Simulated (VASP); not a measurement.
# CsSnI3 (P4/mmm) in VASP: single point with PBEsol

Aim: the single point of CsSnI3 with PBEsol.

All numbers are computed with VASP 6.6.1; they aren't measurements. Logs are shortened: lines on timing, memory, paths and dates and some standing lists are left out, and cuts for length are marked.

## Step 1: The cell of the first run

Symmetry: P4/mmm, No. 123, tetragonal system. Conventional cell: a = 6.299 Å, b = 6.299 Å, c = 6.392 Å, α = 90.00°, β = 90.00°, γ = 90.00°. Cs (site symmetry 4/mmm) has 12 I at 4.45 to 4.49 Å and 8 Sn at 5.48 Å within 5.8 Å. Within 4.1 Å of Sn (site symmetry 4/mmm) lie 6 I at 3.15 to 3.20 Å. Within 4.1 Å of I (site symmetry mmm) lie 2 Sn at 3.15 Å. Within 4.2 Å of I (site symmetry 4/mmm) lie 2 Sn at 3.20 Å.

## Step 2: Single point, PBEsol (strain +0.015 along x and y, +0.030 along z)

File INCAR:

```
SYSTEM = CsSnI3
  ALGO = Normal
  EDIFF = 1E-6
  ENCUT = 520
  GGA = PS
  ISIF = 2
  ISMEAR = 0
  LASPH = .TRUE.
  LCHARG = .FALSE.
  LREAL = .FALSE.
  LWAVE = .FALSE.
  NBANDS = 30
  NELM = 60
  PREC = Accurate
  SIGMA = 0.03
```

File KPOINTS:

```
k-points
0
G
  6 6 6
  0 0 0
```

File POSCAR:

```
CsSnI3
1.0
    6.2987855000      0.0000000000      0.0000000000
    0.0000000000      6.2987855000      0.0000000000
    0.0000000000      0.0000000000      6.3918710000
Cs Sn I
1 1 3
Direct
    0.0000000000      0.0000000000      0.0000000000
    0.5000000000      0.5000000000      0.5000000000
    0.0000000000      0.5000000000      0.5000000000
    0.5000000000      0.0000000000      0.5000000000
    0.5000000000      0.5000000000      0.0000000000
```

Potentials or basis: VASP PAW PBE potentials, release 64 (Cs_sv, Sn_d, I).

Command:

```
> cat potpaw_PBE.64/Cs_sv/POTCAR potpaw_PBE.64/Sn_d/POTCAR potpaw_PBE.64/I/POTCAR > POTCAR
> mpirun -np 1 vasp_std > vasp.out
```

OUTCAR:

```text
SYSTEM = CsSnI3
   EDIFF = 1E-6
   ENCUT = 520
   GGA = PS
   ISIF = 2
   ISMEAR = 0
   LASPH = .TRUE.
   LREAL = .FALSE.
   NELM = 60
   PREC = Accurate

 ion  position               nearest neighbor table
   1  0.000  0.000  0.000-
   2  0.500  0.500  0.500-   3 3.15   4 3.15   4 3.15   3 3.15   5 3.20   5 3.20
   3  0.000  0.500  0.500-   2 3.15   2 3.15
   4  0.500  0.000  0.500-   2 3.15   2 3.15
   5  0.500  0.500  0.000-   2 3.20   2 3.20

  LATTYP: Found a simple tetragonal cell.
 ALAT       =     6.2987855000
 C/A-ratio  =     1.0147783251

  Lattice vectors:

 A1 = (   6.2987855000,   0.0000000000,   0.0000000000)
 A2 = (   0.0000000000,   6.2987855000,   0.0000000000)
 A3 = (   0.0000000000,   0.0000000000,   6.3918710000)

Analysis of symmetry for initial positions (statically):
=====================================================================
 Subroutine PRICEL returns:
 Original cell was already a primitive cell.

 Routine SETGRP: Setting up the symmetry group for a
 simple tetragonal supercell.

 Subroutine GETGRP returns: Found 16 space group operations
 (whereof 16 operations were pure point group operations)
 out of a pool of 16 trial point group operations.

The static configuration has the point symmetry D_4h.

Analysis of symmetry for dynamics (positions and initial velocities):
=====================================================================
 Subroutine PRICEL returns:
 Original cell was already a primitive cell.

 Routine SETGRP: Setting up the symmetry group for a
 simple tetragonal supercell.

 Subroutine GETGRP returns: Found 16 space group operations
 (whereof 16 operations were pure point group operations)
 out of a pool of 16 trial point group operations.

The dynamic configuration has the point symmetry D_4h.

 Subroutine INISYM returns: Found 16 space group operations
 (whereof 16 operations are pure point group operations),
 and found     1 'primitive' translations

----------------------------------------------------------------------------------------

                                     Primitive cell

  volume of cell :     253.5956

  direct lattice vectors                    reciprocal lattice vectors
     6.298785500  0.000000000  0.000000000     0.158760764  0.000000000  0.000000000
     0.000000000  6.298785500  0.000000000     0.000000000  0.158760764  0.000000000
     0.000000000  0.000000000  6.391871000     0.000000000  0.000000000  0.156448714

  length of vectors
     6.298785500  6.298785500  6.391871000     0.158760764  0.158760764  0.156448714

  position of ions in fractional coordinates (direct lattice)
     0.000000000  0.000000000  0.000000000
     0.500000000  0.500000000  0.500000000
     0.000000000  0.500000000  0.500000000
     0.500000000  0.000000000  0.500000000
     0.500000000  0.500000000  0.000000000

  ion indices of the primitive-cell ions
   primitive index   ion index
                 1           1
                 2           2
                 3           3
                 4           4
                 5           5

----------------------------------------------------------------------------------------

 KPOINTS: k-points

Automatic generation of k-mesh.
 Grid dimensions read from file:
 generate k-points for:    6    6    6

 Generating k-lattice:

  Cartesian coordinates                     Fractional coordinates (reciprocal lattice)
     0.026460127  0.000000000  0.000000000     0.166666667  0.000000000  0.000000000
     0.000000000  0.026460127  0.000000000     0.000000000  0.166666667  0.000000000
     0.000000000  0.000000000  0.026074786     0.000000000  0.000000000  0.166666667

  Length of vectors
     0.026460127  0.026460127  0.026074786

  Shift w.r.t. Gamma in fractional coordinates (k-lattice)
     0.000000000  0.000000000  0.000000000

 Subroutine IBZKPT returns following result:
 ===========================================

 Found     40 irreducible k-points:

 Following reciprocal coordinates:
            Coordinates               Weight
  0.000000  0.000000  0.000000      1.000000
  0.166667  0.000000  0.000000      4.000000
  0.333333  0.000000  0.000000      4.000000
  0.500000  0.000000  0.000000      2.000000
  0.166667  0.166667  0.000000      4.000000
  0.333333  0.166667  0.000000      8.000000
[... 16 lines left out ...]
  0.333333  0.000000  0.333333      8.000000
  0.500000  0.000000  0.333333      4.000000
 [... further k-points ...]
   k-points           NKPTS =     40   k-points in BZ     NKDIM =     40   number of bands    NBANDS=     30
   number of dos      NEDOS =    301   number of ions     NIONS =      5
   total plane-waves  NPLWV = 110592
   dimension x,y,z NGX =    48 NGY =   48 NGZ =   48
   dimension x,y,z NGXF=    96 NGYF=   96 NGZF=   96
   ions per type =               1   1   3
   NGX,Y,Z   is equivalent  to a cutoff of  12.67, 12.67, 12.48 a.u.
   NGXF,Y,Z  is equivalent  to a cutoff of  25.34, 25.34, 24.97 a.u.
 SYSTEM =  CsSnI3
   PREC   = accura    normal or accurate (medium, high low for compatibility)
   ISTART =      0    job   : 0-new  1-cont  2-samecut
   ICHARG =      2    charge: 1-file 2-atom 10-const
   ISPIN  =      1    spin polarized calculation?
   LNONCOLLINEAR =      F non collinear calculations
   LSORBIT =      F    spin-orbit coupling
   LASPH  =      T    aspherical Exc in radial PAW
   ENCUT  =  520.0 eV  38.22 Ry    6.18 a.u.  11.71 11.71 11.88*2*pi/ulx,y,z
   NELM   =     60;   NELMIN=  2; NELMDL= -5     # of ELM steps
   EDIFF  = 0.1E-05   stopping-criterion for ELM
   LREAL  =      F    real-space projection
   EDIFFG = 0.1E-04   stopping-criterion for IOM
   NSW    =      0    number of steps for IOM
   IBRION =     -1    ionic relax: 0-MD 1-quasi-New 2-CG
   NFREE  =      0    steps in history (QN), initial steepest desc. (CG)
   ISIF   =      2    stress and relaxation
   ISYM   =      2    0-nonsym 1-usesym 2-fastsym
   POTIM  = 0.5000    time-step for ionic-motion
   TEBEG  =    0.0;   TEEND  =   0.0 temperature during run
   PSTRESS=    0.0 pullay stress
   NELECT =      44.0000    total number of electrons
   NUPDOWN=      -1.0000    fix difference up-down
   EMIN   =  10.00;   EMAX   =-10.00  energy-range for DOS
   EFERMI =   0.00;   METHOD = LEGACY
   ISMEAR =     0;   SIGMA  =   0.03  broadening in eV -4-tet -1-fermi 0-gaus
   EFERMI_NEDOS =   21; number of points for ismear=-14 and -15
   IALGO  =     38    algorithm
   IMIX   =      4    mixing-type and parameters
     AMIX     =   0.40;   BMIX     =  1.00
     AMIX_MAG =   1.60;   BMIX_MAG =  1.00
  volume/ion in A,a.u.               =      50.72       342.27
  Fermi-wavevector in a.u.,A,eV,Ry     =   0.913086  1.725483 11.343540  0.833727
  Thomas-Fermi vector in A             =   2.037557
   LORBIT       =      0    0 simple, 1 ext, 2 COOP (PROOUT), +10 PAW based schemes
   GGA     = PS    functional components
   LHFCALC =     F    Hartree Fock is set to
   AEXX    =    0.0000 exact exchange contribution
   IVDW    =     0    specifies the selected vdW correction
   LEPSILON=     F    determine dielectric tensor
   LRPA    =     F    only Hartree local field effects (RPA)
 non-spin polarized calculation
 Gauss-broadening in eV      SIGMA  =   0.03
  energy-cutoff  :      520.00
  volume of cell :      253.60
 maximum number of plane-waves:      6851
 NGX is ok and might be reduce to    48

 number of electron      43.9999996 magnetization

 Free energy of the ion-electron system (eV)
  ---------------------------------------------------
  ext. energy  EPLUGINS =         0.00000000
  ---------------------------------------------------
  free energy    TOTEN  =       -14.97450753 eV

  energy without entropy =      -14.97450753  energy(sigma->0) =      -14.97450753

 E-fermi :   2.2014     XC(G=0):  -7.4392

 val. band max:        2.0570088717   @ k =   0.5000   0.5000   0.5000
 cond. band min:       2.5054776723   @ k =   0.5000   0.5000   0.5000
 fundamental gap:      0.4484688006
 Fermi energy:         2.2014115025

 k-point     1 :       0.0000    0.0000    0.0000
  band No.  band energies     occupation
      1     -19.9712      2.00000
      2     -19.7576      2.00000
      3     -19.7555      2.00000
      4     -19.7433      2.00000
      5     -19.7433      2.00000
      6     -19.7395      2.00000
[... 22 lines left out ...]
     29       6.4497      0.00000
     30       6.7141      0.00000

 k-point     2 :       0.1667    0.0000    0.0000
  band No.  band energies     occupation
      1     -19.9711      2.00000
      2     -19.7576      2.00000
      3     -19.7553      2.00000
      4     -19.7434      2.00000
      5     -19.7433      2.00000
      6     -19.7395      2.00000
[... 22 lines left out ...]
     29       6.0378      0.00000
     30       6.4593      0.00000

 k-point     3 :       0.3333    0.0000    0.0000
  band No.  band energies     occupation
      1     -19.9710      2.00000
      2     -19.7575      2.00000
      3     -19.7548      2.00000
      4     -19.7434      2.00000
      5     -19.7433      2.00000
      6     -19.7396      2.00000
[... 22 lines left out ...]
     29       6.3490      0.00000
     30       6.8322      0.00000

 k-point     4 :       0.5000    0.0000    0.0000
  band No.  band energies     occupation
      1     -19.9709      2.00000
      2     -19.7574      2.00000
      3     -19.7545      2.00000
      4     -19.7434      2.00000
      5     -19.7433      2.00000
      6     -19.7396      2.00000
[... 616 lines left out ...]
     29       6.5044      0.00000
     30       6.8407      0.00000

 k-point    23 :       0.3333    0.0000    0.3333
  band No.  band energies     occupation
      1     -19.9708      2.00000
      2     -19.7568      2.00000
      3     -19.7547      2.00000
      4     -19.7435      2.00000
      5     -19.7434      2.00000
      6     -19.7396      2.00000
[... 22 lines left out ...]
     29       6.9165      0.00000
     30       6.9769      0.00000

 k-point    24 :       0.5000    0.0000    0.3333
  band No.  band energies     occupation
      1     -19.9708      2.00000
      2     -19.7568      2.00000
      3     -19.7545      2.00000
      4     -19.7435      2.00000
      5     -19.7434      2.00000
      6     -19.7396      2.00000
[... 22 lines left out ...]
     29       7.0302      0.00000
     30       7.2784      0.00000

 [... further k-points ...]
[... 5 lines left out ...]
  --------------------------------------------------------------------------------------
  -------------------------------------------------------------------------------------
  Total       -1.9405728     -1.9405728     -2.5329470      0.0000000      0.0000000      0.0000000
  in kB      -12.2602372    -12.2602372    -16.0027654      0.0000000      0.0000000      0.0000000
  external PRESSURE =     -13.5077466 kB  Pullay stress =       0.0000000 kB

 VOLUME and BASIS-vectors are now :
 -----------------------------------------------------------------------------
  energy-cutoff  :      520.00
  volume of cell :      253.60
      direct lattice vectors                 reciprocal lattice vectors
     6.298785500  0.000000000  0.000000000     0.158760764  0.000000000  0.000000000
     0.000000000  6.298785500  0.000000000     0.000000000  0.158760764  0.000000000
     0.000000000  0.000000000  6.391871000     0.000000000  0.000000000  0.156448714

 POSITION                                       TOTAL-FORCE (eV/Angst)
 -----------------------------------------------------------------------------------
      0.00000      0.00000      0.00000         0.000000      0.000000      0.000000
      3.14939      3.14939      3.19594         0.000000      0.000000      0.000000
      0.00000      3.14939      3.19594         0.000000      0.000000      0.000000
      3.14939      0.00000      3.19594         0.000000      0.000000      0.000000
      3.14939      3.14939      0.00000         0.000000      0.000000      0.000000
 -----------------------------------------------------------------------------------
    total drift:                                0.000000     -0.000000     -0.000000

  FREE ENERGIE OF THE ION-ELECTRON SYSTEM (eV)
  ---------------------------------------------------
  free  energy   TOTEN  =       -14.9745075256 eV

  energy  without entropy=      -14.9745075256  energy(sigma->0) =      -14.97450753
```

Wall time 3.1 min (1 thread of AMD EPYC 7R13 (Zen 3), shared host); peak memory 0.49 GiB.

What came out:

```
Free energy            : -14.9745 eV
Pressure               : -1.4 GPa
Band gap on the k mesh : 0.45 eV
```

Caveat: the cell differs from its parent crystal (strain +0.015 along x and y, +0.030 along z); semilocal functionals underestimate gaps, and a narrow one can read as zero; the PAW data sets were made with another functional, which shifts forces and pressure a little; spin-orbit coupling is left out, which moves the levels of the heavy elements.
